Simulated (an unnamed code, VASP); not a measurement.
One calculation of Ca3ZrN3, two programs

```xyz
7
Lattice="4.7948 0.0000 0.0000 0.0000 4.7948 0.0000 0.0000 0.0000 4.7948" Properties=species:S:1:pos:R:3 pbc="T T T"
Ca    0.0000    2.3974    2.3974
Ca    2.3974    0.0000    2.3974
Ca    2.3974    2.3974    0.0000
Zr    0.0000    0.0000    0.0000
N     2.3974    0.0000    0.0000
N     0.0000    2.3974    0.0000
N     0.0000    0.0000    2.3974
```

Alike in both runs: functional PBE; k mesh 6 × 6 × 6; occupations gaussian, width 0.1 eV; no spin polarisation.

The unnamed code relaxed the structure, and its values are those at the end. VASP's run is a single point on that final structure, the one shown.

```csv
,VASP,unnamed code
version,VASP 6.6.1,unnamed code
potentials or method,"VASP PAW PBE potentials, release 64 (Ca_sv, Zr_sv, N)","scalar-relativistic, plane waves, PAW"
plane-wave cutoff (eV),520,420
valence electrons in the cell,57,57
```

VASP gave:

- gap on the k mesh at the Fermi level (eV): none
- pressure (GPa): 0.4

Problem. Which values does the unnamed code return?

Solution. gap on the k mesh at the Fermi level (eV): none; pressure (GPa): 0.0.

A gap of «none» marks a metal or a gap that the smearing closes.

Time and hardware:

|  | unnamed code | VASP |
| --- | --- | --- |
| wall time | 16 s | not given |
| run on | 1 thread | 1 core |
| processor | AMD EPYC 7R43 (Zen 3) | AMD EPYC 9R45 (Zen 5) |
| launch command | `dft run input.yaml --threads 1 --pin off --max-ram 2560MiB --backend cpu --events-out ev --progress --plain --runs-dir out` | `mpirun -np 1 vasp_std > vasp.out` |

Each time is that of a single run on a host shared with other jobs, which can slow it. The unnamed code's time covers its whole relaxation, of 4 steps. The unnamed code was a development build.
